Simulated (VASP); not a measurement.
A run of VASP 6.6.1:

Contents of INCAR:

```
SYSTEM = B2C3
ALGO = Normal
EDIFF = 1E-7
ENCUT = 520
GGA = PE
ISIF = 2
ISMEAR = 0
LASPH = .True.
LCHARG = .False.
LREAL = .False.
LWAVE = .False.
NBANDS = 17
NELM = 60
PREC = Accurate
SIGMA = 0.1
```

Contents of KPOINTS:

```
k-points
0
Gamma
  6 6 4
  0 0 0
```

The input POSCAR:

```
B2C3
1.0
    3.6211794600      0.0000000000      0.0000000000
   -1.8105897300      3.1360334000      0.0000000000
    0.0000000000      0.0000000000      4.5311664900
B C
2 3
Direct
    0.3333333300      0.6666666700      0.3509944500
    0.6666666700      0.3333333300      0.3509944500
    0.3333333300      0.6666666700      0.9919074200
    0.6666666700      0.3333333300      0.9919074200
    0.0000000000      0.0000000000      0.6237499500
```

Potentials or basis: VASP PAW PBE potentials, release 64 (B, C).

Run with:

```sh
$ cat potpaw_PBE.64/B/POTCAR potpaw_PBE.64/C/POTCAR > POTCAR
$ mpirun -np 1 vasp_std > vasp.out
```

Hardware: 1 thread of AMD EPYC 7R43 64-Core Processor (Zen 3), on a shared host.

Question: Estimate the wall time of this run.

Answer: Run time: 24 s on 1 thread of AMD EPYC 7R43 64-Core Processor (Zen 3) (shared host), peak memory 0.13 GiB. Counts: scf iterations 15, k points 21.
